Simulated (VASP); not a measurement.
# Cr (Im-3m) in VASP: single point with PBE

Aim: the single point of Cr with PBE.

Program: VASP 6.6.1. These are calculated values, not measurements. Logs are shortened: lines on timing, memory, paths and dates and some standing lists are left out, and cuts for length are marked.

## 1. The cell of the first run

The structure is cubic, space group Im-3m (No. 229). The conventional cell has a = 2.884 Å, b = 2.884 Å, c = 2.884 Å, α = 90.00°, β = 90.00°, γ = 90.00°. Cr (site symmetry m-3m) has 14 Cr at 2.50 to 2.88 Å within 3.3 Å.

## 2. Single point, PBE, non-collinear spin, typed start

Contents of INCAR:

```
SYSTEM = Cr
ALGO = Normal ; EDIFF = 1E-6
ENCUT = 500 ; GGA = PE
GGA_COMPAT = .False. ; ISIF = 2
ISMEAR = -1 ; LASPH = .True.
LCHARG = .True. ; LMAXMIX = 4
LNONCOLLINEAR = .True. ; LORBIT = 11
LREAL = .False. ; LVHAR = .True.
LWAVE = .False. ; MAGMOM = 0 0 3 0 0 -3
NBANDS = 36 ; NELM = 200
PREC = Accurate ; SIGMA = 0.08
```

Contents of KPOINTS:

```
k-points
0
Gamma
  10 10 10
  0 0 0
```

Contents of POSCAR:

```
Cr
1.0
    0.0000000000      2.8839000000      0.0000000000
    0.0000000000      0.0000000000      2.8839000000
    2.8839000000      0.0000000000      0.0000000000
Cr
2
Direct
    0.0000000000      0.0000000000      0.0000000000
    0.5000000000      0.5000000000      0.5000000000
```

Potentials or basis: VASP PAW PBE potentials, release 64 (Cr_pv).

The run is started by

```sh
cat potpaw_PBE.64/Cr_pv/POTCAR > POTCAR
mpirun -np 1 vasp_ncl > vasp.out
```

OUTCAR:

```text
SYSTEM = Cr
   EDIFF = 1E-6
   ENCUT = 500
   GGA = PE
   ISIF = 2
   ISMEAR = -1
   LASPH = .True.
   LNONCOLLINEAR = .True.
   LORBIT = 11
   LREAL = .False.
   NELM = 200
   PREC = Accurate

 ion  position               nearest neighbor table
   1  0.000  0.000  0.000-   2 2.50   2 2.50   2 2.50   2 2.50   2 2.50   2 2.50   2 2.50   2 2.50

   2  0.500  0.500  0.500-   1 2.50   1 2.50   1 2.50   1 2.50   1 2.50   1 2.50   1 2.50   1 2.50

  LATTYP: Found a simple cubic cell.
 ALAT       =     2.8839000000

  Lattice vectors:

 A1 = (   0.0000000000,   2.8839000000,   0.0000000000)
 A2 = (   0.0000000000,   0.0000000000,   2.8839000000)
 A3 = (   2.8839000000,   0.0000000000,   0.0000000000)

Analysis of symmetry for initial positions (statically):
=====================================================================
 Subroutine PRICEL returns following result:

  LATTYP: Found a body centered cubic cell.
 ALAT       =     2.8839000000

  Lattice vectors:

 A1 = (  -1.4419500000,   1.4419500000,   1.4419500000)
 A2 = (   1.4419500000,  -1.4419500000,   1.4419500000)
 A3 = (   1.4419500000,   1.4419500000,  -1.4419500000)

   2 primitive cells build up your supercell.

 Routine SETGRP: Setting up the symmetry group for a
 simple cubic supercell.

 Subroutine GETGRP returns: Found 48 space group operations
 (whereof 48 operations were pure point group operations)
 out of a pool of 48 trial point group operations.

The static configuration has the point symmetry O_h .

Analysis of symmetry for dynamics (positions and initial velocities):
=====================================================================
 Subroutine PRICEL returns following result:

  LATTYP: Found a body centered cubic cell.
 ALAT       =     2.8839000000

  Lattice vectors:

 A1 = (  -1.4419500000,   1.4419500000,   1.4419500000)
 A2 = (   1.4419500000,  -1.4419500000,   1.4419500000)
 A3 = (   1.4419500000,   1.4419500000,  -1.4419500000)

   2 primitive cells build up your supercell.

 Routine SETGRP: Setting up the symmetry group for a
 simple cubic supercell.

 Subroutine GETGRP returns: Found 48 space group operations
 (whereof 48 operations were pure point group operations)
 out of a pool of 48 trial point group operations.

The dynamic configuration has the point symmetry O_h .

Analysis of structural, dynamic, and magnetic symmetry:
=====================================================================
 Subroutine PRICEL returns:
 Original cell was already a primitive cell.

 Routine SETGRP: Setting up the symmetry group for a
 simple cubic supercell.

 Subroutine GETGRP returns: Found 16 space group operations
 (whereof  8 operations were pure point group operations)
 out of a pool of 48 trial point group operations.

The overall configuration has the point symmetry C_4h.
 The point group associated with its full space group is D_4h.

 Subroutine INISYM returns: Found 16 space group operations
 (whereof  8 operations are pure point group operations),
 and found     1 'primitive' translations

----------------------------------------------------------------------------------------

                                     Primitive cell

  volume of cell :      23.9850

  direct lattice vectors                    reciprocal lattice vectors
     0.000000000  2.883900000  0.000000000     0.000000000  0.346752661  0.000000000
     0.000000000  0.000000000  2.883900000     0.000000000  0.000000000  0.346752661
     2.883900000  0.000000000  0.000000000     0.346752661  0.000000000  0.000000000

  length of vectors
     2.883900000  2.883900000  2.883900000     0.346752661  0.346752661  0.346752661

  position of ions in fractional coordinates (direct lattice)
     0.000000000  0.000000000  0.000000000
     0.500000000  0.500000000  0.500000000

[... 27 lines left out ...]
 ===========================================

 Found    126 irreducible k-points:

 Following reciprocal coordinates:
            Coordinates               Weight
  0.000000  0.000000  0.000000      1.000000
  0.100000  0.000000  0.000000      4.000000
  0.000000  0.100000  0.000000      2.000000
  0.200000  0.000000  0.000000      4.000000
  0.000000  0.200000  0.000000      2.000000
  0.300000  0.000000  0.000000      4.000000
[... 16 lines left out ...]
  0.500000  0.100000  0.000000      4.000000
  0.000000  0.500000  0.100000      4.000000
 [... further k-points ...]
   k-points           NKPTS =    126   k-points in BZ     NKDIM =    126   number of bands    NBANDS=     36
   number of dos      NEDOS =    301   number of ions     NIONS =      2
   total plane-waves  NPLWV =  13824
   dimension x,y,z NGX =    24 NGY =   24 NGZ =   24
   dimension x,y,z NGXF=    48 NGYF=   48 NGZF=   48
   ions per type =               2
   NGX,Y,Z   is equivalent  to a cutoff of  13.84, 13.84, 13.84 a.u.
   NGXF,Y,Z  is equivalent  to a cutoff of  27.67, 27.67, 27.67 a.u.
 SYSTEM =  Cr
   PREC   = accura    normal or accurate (medium, high low for compatibility)
   ISTART =      0    job   : 0-new  1-cont  2-samecut
   ICHARG =      2    charge: 1-file 2-atom 10-const
   ISPIN  =      1    spin polarized calculation?
   LNONCOLLINEAR =      T non collinear calculations
   LSORBIT =      F    spin-orbit coupling
   LASPH  =      T    aspherical Exc in radial PAW
   ENCUT  =  500.0 eV  36.75 Ry    6.06 a.u.   5.26  5.26  5.26*2*pi/ulx,y,z
   NELM   =    200;   NELMIN=  2; NELMDL= -5     # of ELM steps
   EDIFF  = 0.1E-05   stopping-criterion for ELM
   LREAL  =      F    real-space projection
   EDIFFG = 0.1E-04   stopping-criterion for IOM
   NSW    =      0    number of steps for IOM
   IBRION =     -1    ionic relax: 0-MD 1-quasi-New 2-CG
   NFREE  =      0    steps in history (QN), initial steepest desc. (CG)
   ISIF   =      2    stress and relaxation
   ISYM   =      2    0-nonsym 1-usesym 2-fastsym
   POTIM  = 0.5000    time-step for ionic-motion
   TEBEG  =    0.0;   TEEND  =   0.0 temperature during run
   PSTRESS=    0.0 pullay stress
   NELECT =      24.0000    total number of electrons
   NUPDOWN=      -1.0000    fix difference up-down
   EMIN   =  10.00;   EMAX   =-10.00  energy-range for DOS
   EFERMI =   0.00;   METHOD = LEGACY
   ISMEAR =    -1;   SIGMA  =   0.08  broadening in eV -4-tet -1-fermi 0-gaus
   EFERMI_NEDOS =   21; number of points for ismear=-14 and -15
   IALGO  =     38    algorithm
   IMIX   =      4    mixing-type and parameters
     AMIX     =   0.40;   BMIX     =  1.00
     AMIX_MAG =   1.60;   BMIX_MAG =  1.00
  volume/ion in A,a.u.               =      11.99        80.93
  Fermi-wavevector in a.u.,A,eV,Ry     =   1.637439  3.094310 36.480015  2.681205
  Thomas-Fermi vector in A             =   2.728578
   LORBIT       =     11    0 simple, 1 ext, 2 COOP (PROOUT), +10 PAW based schemes
   GGA     = PE    functional components
   LHFCALC =     F    Hartree Fock is set to
   AEXX    =    0.0000 exact exchange contribution
   IVDW    =     0    specifies the selected vdW correction
   LEPSILON=     F    determine dielectric tensor
   LRPA    =     F    only Hartree local field effects (RPA)
  energy-cutoff  :      500.00
  volume of cell :       23.99
 maximum number of plane-waves:      1248
 NGX is ok and might be reduce to    24

 number of electron      23.9999980 magnetization      -0.0000000     -0.0000000     -0.0000000

 number of electron      23.9999980 magnetization       0.0000000      0.0000000      0.0000000

 number of electron      23.9999980 magnetization      -0.0000000      0.0000000      0.0000000

 number of electron      23.9999980 magnetization      -0.0000000     -0.0000000      0.0000000

 Free energy of the ion-electron system (eV)
  ---------------------------------------------------
  ext. energy  EPLUGINS =         0.00000000
  ---------------------------------------------------
  free energy    TOTEN  =       -19.06286647 eV

  energy without entropy =      -19.04668118  energy(sigma->0) =      -19.05477383

 E-fermi :  10.4249     XC(G=0): -13.4340

 val. band max:       10.4149251702   @ k =   0.0000   0.4000   0.0000
 cond. band min:      10.4401919362   @ k =   0.1000   0.5000   0.4000
 fundamental gap:      0.0252667659
 Fermi energy:        10.4248770103

 k-point     1 :       0.0000    0.0000    0.0000
  band No.  band energies     occupation
      1     -33.1488      1.00000
      2     -33.1488      1.00000
      3     -33.1481      1.00000
      4     -33.1481      1.00000
      5     -33.1481      1.00000
      6     -33.1481      1.00000
[... 925 lines left out ...]
     35      13.3910      0.00000
     36      13.3911      0.00000

 [... further k-points ...]

------------------------ aborting loop because EDIFF is reached ----------------------------------------

  FORCE on cell =-STRESS in cart. coord.  units (eV):
  Direction    XX          YY          ZZ          XY          YZ          ZX
  --------------------------------------------------------------------------------------
  -------------------------------------------------------------------------------------
  Total       -0.4855829     -0.4855829     -0.5059159      0.0000000      0.0000000      0.0000000
  in kB      -32.4364538    -32.4364538    -33.7946805      0.0000000      0.0000000      0.0000000
  external PRESSURE =     -32.8891961 kB  Pullay stress =       0.0000000 kB

 VOLUME and BASIS-vectors are now :
 -----------------------------------------------------------------------------
  energy-cutoff  :      500.00
  volume of cell :       23.99
      direct lattice vectors                 reciprocal lattice vectors
     0.000000000  2.883900000  0.000000000     0.000000000  0.346752661  0.000000000
     0.000000000  0.000000000  2.883900000     0.000000000  0.000000000  0.346752661
     2.883900000  0.000000000  0.000000000     0.346752661  0.000000000  0.000000000

 POSITION                                       TOTAL-FORCE (eV/Angst)
 -----------------------------------------------------------------------------------
      0.00000      0.00000      0.00000         0.000000      0.000000      0.000000
      1.44195      1.44195      1.44195         0.000000      0.000000      0.000000
 -----------------------------------------------------------------------------------
    total drift:                               -0.000000      0.000000     -0.000000

  FREE ENERGIE OF THE ION-ELECTRON SYSTEM (eV)
  ---------------------------------------------------
  free  energy   TOTEN  =       -19.0628664745 eV

  energy  without entropy=      -19.0466811767  energy(sigma->0) =      -19.05477383

 total charge

# of ion       s       p       d       tot
------------------------------------------
    1        0.427   6.380   4.176  10.983
    2        0.427   6.380   4.176  10.983
--------------------------------------------------
tot          0.853  12.760   8.352  21.966

 magnetization (x)

# of ion       s       p       d       tot
------------------------------------------
    1       -0.000  -0.000  -0.000  -0.000
    2        0.000  -0.000  -0.000  -0.000
--------------------------------------------------
tot          0.000  -0.000  -0.000  -0.000

 magnetization (y)

# of ion       s       p       d       tot
------------------------------------------
    1       -0.000  -0.000   0.000   0.000
    2        0.000   0.000   0.000   0.000
--------------------------------------------------
tot         -0.000  -0.000   0.000   0.000

 magnetization (z)

# of ion       s       p       d       tot
------------------------------------------
    1        0.016   0.010   1.219   1.245
    2       -0.016  -0.010  -1.219  -1.245
--------------------------------------------------
tot          0.000   0.000   0.000   0.000
```

Wall time 21 min (1 thread of Oxide Virtual Turin-like, shared host); peak memory 0.27 GiB.

Results:

```yaml
Free_energy: -19.0629 eV
Pressure: -3.3 GPa
Band_gap_on_the_k_mesh: zero (bands 24 and 25 overlap by 1.37 eV)
Net_moment: 0.00 μB per cell
Valence_electrons_inside_the_program's_atomic_spheres: Cr 10.98
```

Levels at points of the mesh, in eV from the Fermi level:
| k point | band 21 | band 22 | band 23 | band 24 | band 25 | band 26 | band 27 | band 28 |
| --- | --- | --- | --- | --- | --- | --- | --- | --- |
| (0.00, 0.00, 0.00) | -0.85 | -0.85 | -0.85 | -0.85 | 1.26 | 1.26 | 1.26 | 1.26 |
| (0.50, 0.00, 0.00) | -0.83 | -0.83 | -0.82 | -0.82 | 0.15 | 0.15 | 0.30 | 0.30 |
| (0.00, 0.50, 0.00) | -0.83 | -0.83 | -0.83 | -0.83 | 0.15 | 0.15 | 0.31 | 0.31 |
| (0.50, 0.50, 0.00) | 1.04 | 1.04 | 1.05 | 1.05 | 1.07 | 1.07 | 1.09 | 1.09 |
| (0.50, 0.00, 0.50) | 1.04 | 1.04 | 1.06 | 1.06 | 1.06 | 1.06 | 1.09 | 1.09 |
| (0.50, 0.50, 0.50) | -1.75 | -1.75 | -1.75 | -1.75 | 1.09 | 1.09 | 1.09 | 1.09 |

Moments on the atoms (μB; x, y, z):
```
Cr   0.00  0.00  1.25
Cr   0.00  0.00 -1.25
```

Caveat: the cell stands under tension.

The gap in the log of VASP goes by the Fermi energy; the results here count the filled bands.